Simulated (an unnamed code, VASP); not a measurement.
One calculation of ZnHgO2, two programs

POSCAR

```
ZnHgO2
1.0
    3.3263897680      0.0000000000      0.0000000000
    0.0000000000      3.3263897680      0.0000000000
    0.0000000000      0.0000000000      5.1930705645
Zn O Hg
1 2 1
Direct
    0.0000000000      0.0000000000      0.0000000000
    0.0000000000      0.5000000000      0.2034319238
    0.5000000000      0.0000000000      0.7965680762
    0.5000000000      0.5000000000      0.5000000000
```

Contents of INCAR.step1:

```
PREC = Accurate ; ENCUT = 660
ISMEAR = -1 ; SIGMA = 0.02
LREAL = False ; LASPH = True
NELM = 120 ; NBANDS = 30
GGA = PE ; ALGO = Normal
EDIFF = 1E-5 ; LWAVE = True
LCHARG = False ; GGA_COMPAT = False
```

The input INCAR.step2:

```
PREC = Accurate ; ENCUT = 660
EDIFF = 1E-6 ; ISMEAR = -1
SIGMA = 0.02 ; LREAL = False
LASPH = True ; NELM = 120
ALGO = Normal ; ISIF = 2
LWAVE = False ; LCHARG = True
METAGGA = R2SCAN ; LMIXTAU = True
LELF = True ; LVHAR = True
NBANDS = 30 ; ISTART = 1
GGA_COMPAT = False
```

File KPOINTS:

```
regular mesh
0
Gamma
  6 6 4
```

Input for the unnamed code:

```yaml
crystal:
  lattice:
    - [3.326389768, 0.0, 0.0]
    - [0.0, 3.326389768, 0.0]
    - [0.0, 0.0, 5.1930705645]
  atoms:
    - { symbol: Zn, position: [0.0, 0.0, 0.0] }
    - { symbol: O, position: [0.0, 0.5, 0.2034319238] }
    - { symbol: Hg, position: [0.5, 0.5, 0.5] }
    - { symbol: O, position: [0.5, 0.0, 0.7965680762] }
kpoints:
  mp_grid: { grid: [6, 6, 4] }
hamiltonian:
  xc: r2scan
scf:
  occupations: { method: fermi_dirac, width: 0.02 }
  n_extra_bands: 5
output:
  forces: true
  stress: true
  eigenvalues: true
```

Alike in both runs: task single point; functional r2SCAN; k mesh 6 × 6 × 4; occupations fermi-dirac, width 0.02 eV; no spin polarisation.

|  | VASP | unnamed code |
| --- | --- | --- |
| version | VASP 6.6.1 | unnamed code |
| potentials or method | VASP PAW PBE potentials, release 64 (Zn, O, Hg_sv_GW) | plane waves, PAW |
| plane-wave cutoff (eV) | 660 | 500 |
| valence electrons in the cell | 44 | 44 |

VASP gave:

- pressure (GPa): 0.1
- rms of the force components (eV/Å): 0.025

What did the unnamed code give for the same quantities?

Pressure (GPa): 0.0; rms of the force components (eV/Å): 0.000.

VASP's potentials were made for PBE, not for r2SCAN.

Neither program's run includes spin-orbit coupling.

How long it took:

|  | unnamed code | VASP |
| --- | --- | --- |
| wall time | 7.1 s | not given |
| run on | 2 threads | 1 core |
| processor | Arm Neoverse V1 | Intel Xeon Platinum 8488C (Sapphire Rapids) |
| launch command | `dft run input.yaml --threads 2 --pin off --max-ram 2764MiB --backend cpu --events-out ev --progress --plain --runs-dir out` | `mpirun -np 1 vasp_std > vasp.out` |

Each run was timed once on a host shared with other jobs, which can slow it. A run may also have computed things that aren't shown. The unnamed code was a development build. These times show the scale of the cost.
